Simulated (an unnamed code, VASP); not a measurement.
**Ni in VASP and in the unnamed code**

Contents of INCAR:

```
PREC = Accurate ; ENCUT = 520
EDIFF = 1E-6 ; ISMEAR = -1
SIGMA = 0.05 ; LREAL = F
LASPH = T ; NELM = 150
ALGO = Normal ; ISIF = 2
LWAVE = F ; LCHARG = F
ISPIN = 2 ; MAGMOM = 0.607
LORBIT = 11 ; LMAXMIX = 4
NBANDS = 15
```

KPOINTS

```
Automatic mesh
0
Gamma
  26 26 26
```

Contents of POSCAR:

```
Ni
1.0
    0.0000000000      1.7569635362      1.7569635362
    1.7569635362      0.0000000000      1.7569635362
    1.7569635362      1.7569635362      0.0000000000
Ni
1
Direct
    0.0000000000      0.0000000000      0.0000000000
```

Input for the unnamed code:

```yaml
crystal:
  lattice:
    - [0.0, 1.7569639572, 1.7569639572]
    - [1.7569639572, 0.0, 1.7569639572]
    - [1.7569639572, 1.7569639572, 0.0]
  atoms:
    - { symbol: Ni, position: [0.0, 0.0, 0.0], spin: 0.607 }
hamiltonian:
  xc: lda
  pseudopotentials:
    kind: paw
    paw:
      Ni: "pseudopotentials/Ni.paw"
basis:
  ecutwfc: 420
  fft_grid_basis: typed
kpoints:
  mp_grid: { grid: [26, 26, 26], shift: [0, 0, 0] }
magnetization:
  spin_polarized: true
scf:
  occupations: { method: fermi_dirac, width: 0.05 }
output:
  stress: true
```

Alike in both runs: task single point; functional LDA; k mesh 26 × 26 × 26; occupations fermi-dirac, width 0.05 eV; collinear spin.

|  | VASP | unnamed code |
| --- | --- | --- |
| version | VASP 6.6.1 | unnamed code |
| potentials or method | VASP PAW LDA potentials, release 64 (Ni), cutoff 520 eV | plane waves (420 eV) with PAW, scalar-relativistic |
| valence electrons in the cell | 10 | 18 |

```csv
,VASP,unnamed code,unnamed code less VASP
pressure (GPa),-16.4,-16.5,-0.03
net moment per atom (μB),0.58,0.61,+0.024
size of the moment on the site where the two differ most (μB),0.59,0.64,+0.047
```

LDA's correlation is that of Perdew and Zunger in VASP and of Perdew and Wang (1992) in the unnamed code. Site moments also hang on the region over which each program counts them. VASP's potentials hold 10 valence electrons a cell and the unnamed code's 18, so a difference there can come from the potentials and not from the codes.
